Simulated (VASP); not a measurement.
Here is a VASP 6.6.1 calculation.

The input INCAR:

```
PREC     = Accurate       # precision mode
ENCUT    = 600            # plane-wave cutoff, eV
EDIFF    = 1E-6           # SCF threshold, eV
ISMEAR   = -5             # smearing method
SIGMA    = 0.05           # smearing width, eV
LREAL    = False          # projectors in reciprocal space
LASPH    = True           # aspherical terms in the spheres
NELM     = 120            # most SCF steps
ALGO     = Normal         # electronic algorithm
ISIF     = 2              # what is computed and relaxed
LWAVE    = False          # write WAVECAR
LCHARG   = False          # write CHGCAR
GGA      = PS             # functional
NBANDS   = 19             # bands
GGA_COMPAT= False
```

KPOINTS

```
Automatic mesh
0
Gamma
  8 8 8
```

Contents of POSCAR:

```
ZrO2
1.0
   -0.2013841527      2.4577375817      2.4577375817
    2.4577375817     -0.2013841527      2.4577375817
    2.4577375817      2.4577375817     -0.2013841527
Zr O
1 2
Direct
    0.0000000000      0.0000000000      0.0000000000
    0.2578556492      0.2578556492      0.2578556492
    0.7421443508      0.7421443508      0.7421443508
```

Potentials or basis: VASP PAW PBE potentials, release 64 (Zr_sv, O).

Run with:

```console
$ cat potpaw_PBE.64/Zr_sv/POTCAR potpaw_PBE.64/O/POTCAR > POTCAR
$ mpirun -np 1 vasp_std > vasp.out
```

(1) Predict the band gap on the k mesh.

(2) What does it give for the largest force?

(3) What does it give for the pressure?

Results:

(1) 3.32 eV, indirect (least direct gap 3.74 eV).

(2) 0.025 eV/Å.

(3) -5.1 GPa.

Caveat: the PAW data sets were made with another functional, which shifts forces and pressure a little.

Run time: the PBEsol single point behind this (3 atoms in its input) took 19 s of wall time on one MPI rank of Intel Xeon 6975P-C (Granite Rapids). The host was shared, so the time is rough.
